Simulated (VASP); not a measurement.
Write the native input for VASP 6.6.1 that does the following.

| Item | Value |
| --- | --- |
| Task | electric field gradients |
| Functional | PBEsol |
| Potentials or basis | VASP PAW PBE potentials, release 64 (Ta_pv, N) |
| Cutoff | 520 eV |
| k mesh | 12 × 12 × 10 |
| Occupations | fermi-dirac, width 0.02 eV |
| Spin | no spin polarisation |
| Dipole correction | no |
| Further INCAR settings | ALGO = Normal; EDIFF = 1e-08; NBANDS = 15 |

The structure of TaN lies in POSCAR:

```
TaN
1.0
    2.9379988584      0.0146899943      0.0146899943
   -1.4562775210      2.5370366506      0.0053769111
    0.0144150000      0.0144150000      2.8830000000
Ta N
1 1
Direct
    0.3333333333      0.6666666667      0.5000000000
    0.0000000000      0.0000000000      0.0000000000
```

This cell differs from its parent crystal: equal xy, yz and zx shear strains of +1 %.

One way to write it, as run:

INCAR

```
SYSTEM = TaN
PREC = Accurate ; ENCUT = 520
EDIFF = 1E-8 ; ISMEAR = -1
SIGMA = 0.02 ; LREAL = .FALSE.
LASPH = .TRUE. ; NELM = 100
ALGO = Normal ; ISIF = 2
LWAVE = .FALSE. ; LCHARG = .FALSE.
GGA = PS ; LEFG = .TRUE.
NBANDS = 15
```

KPOINTS

```
Automatic mesh
0
G
  12 12 10
  0 0 0
```

Potentials or basis: VASP PAW PBE potentials, release 64 (Ta_pv, N).

Command:

```bash
$ cat potpaw_PBE.64/Ta_pv/POTCAR potpaw_PBE.64/N/POTCAR > POTCAR
$ mpirun -np 1 vasp_std > vasp.out
```

It gave:

```json
{
  "Pressure": "-4.0 GPa",
  "Largest force": "0.012 eV/Å",
  "Band gap on the k mesh": "zero (bands 8 and 9 overlap by 0.32 eV)",
  "Largest electric field gradient by atom": "Ta +43.8; N +2.3 V/Å²"
}
```

Caveat: the cell differs from its parent crystal (equal xy, yz and zx shear strains of +1 %); the cell stands under tension; without QUAD_EFG the Cq values of the log hold for a quadrupole moment of 1 mb, not for the nuclei; the PAW data sets were made with another functional, which shifts forces and pressure a little; spin-orbit coupling is left out, which moves the levels of the heavy elements.

Run time: 2.4 min on 1 thread of Intel Xeon 8481C (shared host), peak memory 0.35 GiB.
